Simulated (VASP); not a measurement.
# WS2 in VASP: single point with PBE+D3(BJ)+U

Aim: the single point of WS2 with PBE+D3(BJ)+U.

All numbers are computed with VASP 6.6.1; they aren't measurements. Logs are shortened: lines on timing, memory, paths and dates and some standing lists are left out, and cuts for length are marked.

## Step 1: The cell of the first run

The cell holds a slab with vacuum, 6 atoms: a = 3.183 Å, b = 3.183 Å, c = 23.669 Å, α = 90.00°, β = 90.00°, γ = 120.00°.

## Step 2: Single point, PBE+D3(BJ)+U

INCAR

```
PREC = Accurate
ENCUT = 500
EDIFF = 1E-6
ISMEAR = 0
SIGMA = 0.02
LREAL = False
LASPH = True
NELM = 200
ALGO = Normal
ISIF = 2
LWAVE = False
LCHARG = True
LMAXMIX = 4
LDAU = True
LDAUTYPE = 2
LDAUL = 2 -1
LDAUU = 1 0
LDAUJ = 0 0
LDAUPRINT = 1
GGA = PE
IVDW = 12
LELF = True
LVHAR = True
NBANDS = 35
GGA_COMPAT = False
```

KPOINTS

```
regular mesh
0
Gamma
  12 12 2
```

POSCAR

```
WS2
1.0
    3.1832085602      0.0000000000      0.0000000000
   -1.5916042801      2.7567394786      0.0000000000
    0.0000000000      0.0000000000     23.6687632500
W S
2 4
Direct
    0.3333333333      0.6666666667      0.6282633650
    0.6666666667      0.3333333333      0.3717366350
    0.3333333333      0.6666666667      0.3055186157
    0.6666666667      0.3333333333      0.5621321911
    0.3333333333      0.6666666667      0.4378678089
    0.6666666667      0.3333333333      0.6944813843
```

Potentials or basis: VASP PAW PBE potentials, release 64 (W_sv, S).

Launch:

```console
$ cat potpaw_PBE.64/W_sv/POTCAR potpaw_PBE.64/S/POTCAR > POTCAR
$ mpirun -np 1 vasp_std > vasp.out
```

OUTCAR:

```text
PREC = Accurate
   ENCUT = 500
   EDIFF = 1E-6
   ISMEAR = 0
   LREAL = False
   LASPH = True
   NELM = 200
   ISIF = 2
   GGA = PE
   IVDW = 12
 IVDW          = 12

 ion  position               nearest neighbor table
   1  0.333  0.667  0.628-   4 2.41   4 2.41   4 2.41   6 2.42   6 2.42   6 2.42
   2  0.667  0.333  0.372-   5 2.41   5 2.41   5 2.41   3 2.42   3 2.42   3 2.42
   3  0.333  0.667  0.306-   2 2.42   2 2.42   2 2.42
   4  0.667  0.333  0.562-   1 2.41   1 2.41   1 2.41
   5  0.333  0.667  0.438-   2 2.41   2 2.41   2 2.41
   6  0.667  0.333  0.694-   1 2.42   1 2.42   1 2.42

  LATTYP: Found a hexagonal cell.
 ALAT       =     3.1832085602
 C/A-ratio  =     7.4355050266

  Lattice vectors:

 A1 = (   3.1832085602,   0.0000000000,   0.0000000000)
 A2 = (  -1.5916042801,   2.7567394786,   0.0000000000)
 A3 = (   0.0000000000,   0.0000000000,  23.6687632500)

Analysis of symmetry for initial positions (statically):
=====================================================================
 Subroutine PRICEL returns:
 Original cell was already a primitive cell.

 Routine SETGRP: Setting up the symmetry group for a
 hexagonal supercell.

 Subroutine GETGRP returns: Found 12 space group operations
 (whereof 12 operations were pure point group operations)
 out of a pool of 24 trial point group operations.

The static configuration has the point symmetry D_3d.

Analysis of symmetry for dynamics (positions and initial velocities):
=====================================================================
 Subroutine PRICEL returns:
 Original cell was already a primitive cell.

 Routine SETGRP: Setting up the symmetry group for a
 hexagonal supercell.

 Subroutine GETGRP returns: Found 12 space group operations
 (whereof 12 operations were pure point group operations)
 out of a pool of 24 trial point group operations.

The dynamic configuration has the point symmetry D_3d.

[... 192 lines left out ...]
  0.0000  0.0000 -0.0000 -0.0000  0.3396

spin component  2

  0.3396 -0.0000 -0.0000  0.0000  0.0000
 -0.0000  0.3269 -0.0000 -0.0000  0.0000
 -0.0000 -0.0000  0.3637 -0.0000 -0.0000
  0.0000 -0.0000 -0.0000  0.3269 -0.0000
  0.0000  0.0000 -0.0000 -0.0000  0.3396

 occupancies and eigenvectors

  o =  0.3269  v = -0.0000  1.0000 -0.0000  0.0000 -0.0034  0.0000  0.0000  0.0000  0.0000  0.0000      0.0000  0.0000  0.0000  0.0000  0.0000  0.0000  0.0000  0.0000  0.0000  0.0000
  o =  0.3269  v =  0.0000  0.0000  0.0000  0.0000  0.0000 -0.0000  1.0000 -0.0000  0.0000 -0.0034      0.0000  0.0000  0.0000  0.0000  0.0000  0.0000  0.0000  0.0000  0.0000  0.0000
  o =  0.3269  v =  0.0034  0.0000 -0.0000 -1.0000 -0.0000  0.0000  0.0000  0.0000  0.0000  0.0000      0.0000  0.0000  0.0000  0.0000  0.0000  0.0000  0.0000  0.0000  0.0000  0.0000
  o =  0.3269  v =  0.0000  0.0000  0.0000  0.0000  0.0000  0.0034  0.0000 -0.0000 -1.0000 -0.0000      0.0000  0.0000  0.0000  0.0000  0.0000  0.0000  0.0000  0.0000  0.0000  0.0000
  o =  0.3396  v =  0.0000  0.0000  0.0000  0.0000  0.0000  0.9990 -0.0002 -0.0000  0.0034 -0.0456      0.0000  0.0000  0.0000  0.0000  0.0000  0.0000  0.0000  0.0000  0.0000  0.0000
  o =  0.3396  v =  0.9990 -0.0002 -0.0000  0.0034 -0.0456  0.0000  0.0000  0.0000  0.0000  0.0000      0.0000  0.0000  0.0000  0.0000  0.0000  0.0000  0.0000  0.0000  0.0000  0.0000
  o =  0.3396  v =  0.0000  0.0000  0.0000  0.0000  0.0000 -0.0456 -0.0034 -0.0000 -0.0002 -0.9990      0.0000  0.0000  0.0000  0.0000  0.0000  0.0000  0.0000  0.0000  0.0000  0.0000
  o =  0.3396  v = -0.0456 -0.0034 -0.0000 -0.0002 -0.9990  0.0000  0.0000  0.0000  0.0000  0.0000      0.0000  0.0000  0.0000  0.0000  0.0000  0.0000  0.0000  0.0000  0.0000  0.0000
  o =  0.3637  v = -0.0000 -0.0000  1.0000 -0.0000 -0.0000  0.0000  0.0000  0.0000  0.0000  0.0000      0.0000  0.0000  0.0000  0.0000  0.0000  0.0000  0.0000  0.0000  0.0000  0.0000
  o =  0.3637  v =  0.0000  0.0000  0.0000  0.0000  0.0000 -0.0000 -0.0000  1.0000 -0.0000 -0.0000      0.0000  0.0000  0.0000  0.0000  0.0000  0.0000  0.0000  0.0000  0.0000  0.0000

 number of electron      52.0000002 magnetization

 Free energy of the ion-electron system (eV)
  ---------------------------------------------------
  ext. energy  EPLUGINS =         0.00000000
  ---------------------------------------------------
  free energy    TOTEN  =       -45.03875163 eV

  energy without entropy =      -45.03875163  energy(sigma->0) =      -45.03875163

 E-fermi :   1.5111     XC(G=0):  -6.0769

 val. band max:        1.2403524447   @ k =   0.0000   0.0000   0.5000
 cond. band min:       2.5612578334   @ k =   0.3333   0.3333   0.0000
 fundamental gap:      1.3209053886
 Fermi energy:         1.5111262968

 k-point     1 :       0.0000    0.0000    0.0000
  band No.  band energies     occupation
      1     -73.4183      2.00000
      2     -73.4183      2.00000
      3     -37.6415      2.00000
      4     -37.6415      2.00000
      5     -37.4994      2.00000
      6     -37.4994      2.00000
[... 901 lines left out ...]
     34       5.3379      0.00000
     35       7.1775      0.00000

 [... further k-points ...]

------------------------ aborting loop because EDIFF is reached ----------------------------------------

 Edisp (eV)   -2.18619

 E8    (eV) :    -0.9494

  FORCE on cell =-STRESS in cart. coord.  units (eV):
  Direction    XX          YY          ZZ          XY          YZ          ZX
  --------------------------------------------------------------------------------------
  -------------------------------------------------------------------------------------
  Total      -1.14326    -1.14326     0.49775    -0.00000     0.00000    -0.00000
  in kB      -8.81903    -8.81903     3.83959    -0.00000     0.00000    -0.00000
  external pressure =       -4.60 kB  Pullay stress =        0.00 kB

 VOLUME and BASIS-vectors are now :
 -----------------------------------------------------------------------------
  energy-cutoff  :      500.00
  volume of cell :      207.70
      direct lattice vectors                 reciprocal lattice vectors
     3.183208560  0.000000000  0.000000000     0.314148439  0.181373686  0.000000000
    -1.591604280  2.756739479  0.000000000     0.000000000  0.362747372  0.000000000
     0.000000000  0.000000000 23.668763250     0.000000000  0.000000000  0.042249778

 POSITION                                       TOTAL-FORCE (eV/Angst)
 -----------------------------------------------------------------------------------
     -0.00000      1.83783     14.87022        -0.000000      0.000000      0.002584
      1.59160      0.91891      8.79855        -0.000000     -0.000000     -0.002584
     -0.00000      1.83783      7.23125         0.000000      0.000000     -0.090751
      1.59160      0.91891     13.30497        -0.000000      0.000000     -0.092663
     -0.00000      1.83783     10.36379         0.000000     -0.000000      0.092663
      1.59160      0.91891     16.43752        -0.000000      0.000000      0.090751
 -----------------------------------------------------------------------------------
    total drift:                                0.000000      0.000000      0.000000

  FREE ENERGIE OF THE ION-ELECTRON SYSTEM (eV)
  ---------------------------------------------------
  free  energy   TOTEN  =       -47.2249367081 eV

  energy  without entropy=      -47.2249367081  energy(sigma->0) =      -47.22493671
```

OSZICAR:

```text
N       E                     dE             d eps       ncg     rms          rms(c)
DAV:   1     0.468864058306E+03    0.46886E+03   -0.27510E+04  3188   0.129E+03
DAV:   2    -0.158549530806E+02   -0.48472E+03   -0.47103E+03  3413   0.337E+02
DAV:   3    -0.470203216312E+02   -0.31165E+02   -0.30789E+02  3344   0.832E+01
[... 15 lines left out ...]
DAV:  19    -0.450387179053E+02   -0.18438E-04   -0.56436E-07  2250   0.213E-03    0.259E-03
DAV:  20    -0.450387400228E+02   -0.22118E-04   -0.84703E-07  2232   0.243E-03    0.460E-03
DAV:  21    -0.450387460777E+02   -0.60549E-05   -0.21902E-07  2174   0.115E-03    0.212E-03
DAV:  22    -0.450387510745E+02   -0.49968E-05   -0.32461E-07  2165   0.120E-03    0.812E-04
DAV:  23    -0.450387516325E+02   -0.55807E-06   -0.31455E-08  1728   0.697E-04
   1 F= -.47224937E+02 E0= -.47224937E+02  d E =-.194003E-83
```

stdout:

```text
POSCAR found type information on POSCAR W S
 POSCAR found :  2 types and       6 ions
 scaLAPACK will be used
 LDA part: xc-table for (Slater+PW92), standard interpolation
 POSCAR, INCAR and KPOINTS ok, starting setup
 FFT: planning ... GRIDC
 FFT: planning ... GRID_SOFT
 FFT: planning ... GRID
 WAVECAR not read
 entering main loop
```

Run time: 9.1 min. Hardware: 1 thread of Intel Xeon 8259CL, shared host; peak memory 0.44 GiB.

What came out:

```
Free energy                : -47.2249 eV
Largest force              : 0.093 eV/Å
Band gap on the k mesh     : 1.32 eV (least direct gap 1.75 eV)
Dispersion energy per atom : -0.364 eV
```

Forces in eV/Å, atoms in the order of the input:
```
W    0.000  0.000  0.003
W    0.000  0.000 -0.003
S    0.000  0.000 -0.091
S    0.000  0.000 -0.093
S    0.000  0.000  0.093
S    0.000  0.000  0.091
```

Levels at points of the mesh, in eV from the valence-band top:
```tsv
k point	band 22	band 23	band 24	band 25	band 26	band 27	band 28	band 29	band 30	band 31
(0.00, 0.00, 0.00)	-2.09	-2.09	-2.03	-0.70	0.00	2.39	2.39	2.40	2.40	2.50
(0.50, 0.00, 0.00)	-2.59	-1.86	-1.74	-1.50	-1.39	2.38	2.40	2.76	2.89	3.39
(0.00, 0.00, 0.50)	-2.09	-2.09	-2.03	-0.70	0.00	2.39	2.39	2.40	2.40	2.50
(0.50, 0.00, 0.50)	-2.59	-1.86	-1.74	-1.50	-1.39	2.38	2.40	2.76	2.89	3.39
```

Eigenvalues of the final occupation matrices:
```csv
site,spin,trace,eigenvalues
site 1 d,1,1.70,0.33 0.33 0.34 0.34 0.36
site 1 d,2,1.70,0.33 0.33 0.34 0.34 0.36
site 2 d,1,1.70,0.33 0.33 0.34 0.34 0.36
site 2 d,2,1.70,0.33 0.33 0.34 0.34 0.36
```

Caveat: there is no dipole correction, which matters where the two faces differ; spin-orbit coupling is left out, which moves the levels of the heavy elements.
